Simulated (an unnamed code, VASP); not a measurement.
One calculation of GaSb, two programs

```
CELL_PARAMETERS angstrom
0.06030 3.06486 3.06486
3.06486 0.06030 3.06486
3.06486 3.06486 0.06030
ATOMIC_POSITIONS crystal
Ga 0.00139 0.00139 0.00139
Sb 0.24861 0.24861 0.24861
```

Change from the starting cell: epitaxial_111 strain -2.0%.

Alike in both runs: task single point; functional r2SCAN; k mesh 8 × 8 × 8; occupations fermi-dirac, width 0.02 eV; no spin polarisation.

|  | VASP | unnamed code |
| --- | --- | --- |
| version | VASP 6.6.1 | unnamed code |
| potentials or method | VASP PAW PBE potentials, release 64 (Ga_d, Sb) | plane waves, PAW |
| plane-wave cutoff (eV) | 520 | 500 |
| valence electrons in the cell | 18 | 28 |

```tsv
	VASP	unnamed code	unnamed code less VASP
pressure (GPa)	1.9	1.8	-0.11
traceless stress, the component that is largest in VASP (GPa)	-0.92	-0.92	+0.001
```

VASP's potentials were made for PBE, not for r2SCAN. VASP's potentials hold 18 valence electrons a cell and the unnamed code's 28, so a difference there can come from the potentials and not from the codes.

Spin-orbit coupling is off throughout.

Time and hardware:

|  | VASP | unnamed code |
| --- | --- | --- |
| wall time | not given | 7.3 s |
| run on | 1 core | 2 threads |
| processor | Intel Xeon 8259CL | AMD EPYC 7R13 (Zen 3) |
| launch command | `mpirun -np 1 vasp_std > vasp.out` | `dft run input.yaml --threads 2 --pin off --max-ram 29491MiB --backend cpu --events-out ev --progress --plain --runs-dir out` |

Each time is that of a single run on a shared host, so it is rough. A run may also have computed things that aren't shown. The unnamed code was a development build. These times show the scale of the cost.
